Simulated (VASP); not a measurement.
Runs of VASP 6.6.1 on KI. The structure is that of space group I4/mmm (No. 139), or close to it. The cells are those of the table. 

| level | cell | k mesh | smearing | grid for exact exchange (PRECFOCK) | share of exact exchange | screening parameter | gap on the mesh (eV) | pressure (GPa) |
| --- | --- | --- | --- | --- | --- | --- | --- | --- |
| HSE06 | a = 5.158, b = 5.158, c = 5.300 Å, angles 59.1, 59.1, 61.8°, 2 atoms | 4 × 4 × 4 | gaussian 0.01 eV | Normal | 0.25 | 0.2079 1/Å | 4.67 | (a) |
| r2SCAN | a = 5.013, b = 4.944, c = 4.944 Å, angles 60.9, 59.5, 59.5°, 2 atoms | 6 × 6 × 6 | gaussian 0.01 eV | - | - | - | 4.65 | 0.4 |
| PBE | a = 5.013, b = 4.944, c = 4.944 Å, angles 60.9, 59.5, 59.5°, 2 atoms | 6 × 6 × 6 | fermi-dirac 0.02 eV | - | - | - | 4.00 | 0.9 |
| HSE06 | a = 5.013, b = 4.944, c = 4.944 Å, angles 60.9, 59.5, 59.5°, 2 atoms | 4 × 4 × 4 | gaussian 0.01 eV | Normal | 0.25 | 0.2079 1/Å | 4.99 | (b) |
| PBE | a = 5.158, b = 5.158, c = 5.300 Å, angles 59.1, 59.1, 61.8°, 2 atoms | 6 × 6 × 6 | fermi-dirac 0.02 eV | - | - | - | 3.70 | -0.5 |
| r2SCAN | a = 5.158, b = 5.158, c = 5.300 Å, angles 59.1, 59.1, 61.8°, 2 atoms | 6 × 6 × 6 | gaussian 0.01 eV | - | - | - | 4.32 | -1.0 |

Alike in all rows: task single point; potentials or basis VASP PAW PBE potentials, release 64 (K_sv, I); no spin polarisation; cutoff (eV) 520.

Estimate the missing entries.

(a) -0.7; (b) 0.7.

Caveats: spin-orbit coupling is left out, which moves the levels of the heavy elements; the PAW data sets were made with another functional, which shifts forces and pressure a little (at least some runs).

A k mesh can miss the band edges, and the runs leave out spin-orbit coupling on I.

Wall time of the runs with 2 atoms in the input: PBE single point (2 runs), 16 to 21 s each; r2SCAN single point (2 runs), 74 to 84 s each; HSE06 single point (2 runs), 6.2 to 13 min each. They ran on one MPI rank of Intel Xeon 6975P-C (Granite Rapids). Launch command: `mpirun -np 1 vasp_std > vasp.out`. This isn't a like-for-like benchmark. The hosts were shared with other jobs.
